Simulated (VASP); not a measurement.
Here is a VASP 6.6.1 calculation.

The input INCAR:

```
SYSTEM = Fe
ALGO     = Normal         ! electronic algorithm
EDIFF    = 1E-6           ! SCF threshold, eV
ENCUT    = 520            ! plane-wave cutoff, eV
GGA      = PE             ! functional
GGA_COMPAT= .False.      
ISIF     = 2              ! what is computed and relaxed
ISMEAR   = -1             ! smearing method
LASPH    = .True.         ! aspherical terms in the spheres
LCHARG   = .False.        ! write CHGCAR
LMAXMIX  = 4              ! l up to which the mixer works
LORBIT   = 11             ! projections on sites
LORBMOM  = .True.       
LREAL    = .False.        ! projectors in reciprocal space
LSORBIT  = .True.         ! spin-orbit coupling
LWAVE    = .False.        ! write WAVECAR
MAGMOM   = 0.372 0 2.977  ! initial moments
NBANDS   = 19             ! bands
NELM     = 200            ! most SCF steps
NELMDL   = -8           
PREC     = Accurate       ! precision mode
SIGMA    = 0.1            ! smearing width, eV
```

The input KPOINTS:

```
k-points
0
Gamma
  4 4 1
  0 0 0
```

POSCAR

```
Fe
1.0
    2.5500000000      0.0000000000      0.0000000000
    0.0000000000      2.5500000000      0.0000000000
    0.0000000000      0.0000000000     12.0000000000
Fe
1
Direct
    0.0000000000      0.0000000000      0.5000000000
```

Potentials or basis: VASP PAW PBE potentials, release 64 (Fe).

Launch:

```console
$ cat potpaw_PBE.64/Fe/POTCAR > POTCAR
$ mpirun -np 1 vasp_ncl > vasp.out
```

What does it give for the net moment?

3.13 μB per cell.

Moments on the atoms (μB; x, y, z):
```
Fe  0.38 0.00 3.04
```

Caveat: the k points lie up to 0.62 Å⁻¹ apart; there is no dipole correction, which matters where the two faces differ.

Cost: the PBE single point with spin-orbit coupling behind this took 4.9 min (wall time) on one MPI rank of Intel Xeon 8481C. The host was shared with other jobs, which can slow a run.
